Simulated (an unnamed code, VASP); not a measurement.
Two plane-wave programs on K2Ti

```
K Ti
1.0
    -2.05135    2.05135    5.03222
     2.05135   -2.05135    5.03222
     2.05135    2.05135   -5.03222
K Ti
2 1
Cartesian
  0.0000 0.0000 6.6928
  0.0000 0.0000 3.3716
  0.0000 0.0000 0.0000
```

Alike in both runs: task relaxation of cell and atoms; functional PBE; k mesh 6 × 6 × 6; occupations gaussian, width 0.1 eV; no spin polarisation.

|  | VASP | unnamed code |
| --- | --- | --- |
| version | VASP 6.6.1 | unnamed code |
| potentials or method | VASP PAW PBE potentials, release 64 (K_sv, Ti_sv) | scalar-relativistic, plane waves, PAW |
| plane-wave cutoff (eV) | 600 | 420 |
| valence electrons in the cell | 30 | 30 |

|  | VASP | unnamed code | unnamed code less VASP |
| --- | --- | --- | --- |
| gap on the k mesh at the Fermi level, each at its own relaxed structure (eV) | none | none | - |
| relaxed volume (Å³/atom) | 37.06 | 39.45 | +2.395 |
| relaxed length of the cell vector where the two differ most in proportion (Å) | 9.222 | 10.354 | +1.1321 |

A gap of «none» marks a metal or a gap that the smearing closes. One of these differences is far larger than is usual between the two programs; its cause wasn't traced.

The k mesh is coarse, so the values compare programs but aren't converged. Noted on VASP's run: the volume moved by over 15 %.

Run times:

|  | VASP | unnamed code |
| --- | --- | --- |
| wall time | not given | 143 s |
| run on | 1 core | 1 thread |
| processor | Intel Xeon 6975P-C (Granite Rapids) | AMD EPYC 7R43 (Zen 3) |
| launch command | `mpirun -np 1 vasp_std > vasp.out` | `dft run input.yaml --threads 1 --pin off --max-ram 2560MiB --backend cpu --events-out ev --progress --plain --runs-dir out` |

Each run was timed once on a host shared with other jobs, which can slow it. The unnamed code's time covers its whole relaxation, of 28 steps. The unnamed code was a development build. These times show the scale of the cost.
